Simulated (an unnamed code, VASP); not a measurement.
One calculation of Br, two programs

INCAR

```
SYSTEM = Br
ALGO = Normal
EDIFF = 1E-7
EDIFFG = -0.01
ENCUT = 600
GGA = PS
IBRION = 2
ISIF = 3
ISMEAR = 0
LASPH = .True.
LCHARG = .False.
LREAL = .False.
LWAVE = .False.
NELM = 100
NSW = 100
PREC = Accurate
SIGMA = 0.1
```

File KPOINTS:

```
k-points
0
Gamma
  21 21 18
  0 0 0
```

POSCAR

```
Br
1.0
    3.1936499259      0.0000000000      0.0000000000
   -1.5968249630      2.7657819667      0.0000000000
    0.0000000000      0.0000000000      2.9187309305
Br
1
Direct
    0.0000000000      0.0000000000      0.0000000000
```

Input for the unnamed code:

```yaml
crystal:
  lattice:
    - [3.1936499259, 0.0, 0.0]
    - [-1.596824963, 2.7657819667, 0.0]
    - [0.0, 0.0, 2.9187309305]
  atoms:
    - { symbol: Br, position: [0.0, 0.0, 0.0] }
basis:
  ecutwfc: 420
kpoints:
  mp_grid: { grid: [21, 21, 18] }
hamiltonian:
  xc: pbesol
scf:
  occupations: { method: gaussian, width: 0.1 }
output:
  forces: true
  stress: true
  eigenvalues: true
relax:
  adjacent_minimum: "off"
  f_tol: 0.01
  max_steps: 80
  cell: { stress_tol: 0.05 }
```

Alike in both runs: task relaxation of cell and atoms; functional PBEsol; k mesh 21 × 21 × 18; occupations gaussian, width 0.1 eV; no spin polarisation.

|  | VASP | unnamed code |
| --- | --- | --- |
| version | VASP 6.6.1 | unnamed code |
| potentials or method | VASP PAW PBE potentials, release 64 (Br), cutoff 600 eV | scalar-relativistic, plane waves, PAW |
| valence electrons in the cell | 7 | 7 |

|  | VASP | unnamed code | unnamed code less VASP |
| --- | --- | --- | --- |
| gap on the k mesh at the Fermi level, each at its own relaxed structure (eV) | none | none | - |
| relaxed volume (Å³/atom) | 31.03 | 31.02 | -0.014 |
| relaxed cell length with the largest relative difference (Å) | 2.542 | 2.541 | -0.0009 |

VASP's potentials were made for PBE, not for PBEsol. A gap of «none» marks a metal or a gap that the smearing closes.

Noted on VASP's run: the volume moved by over 15 %.
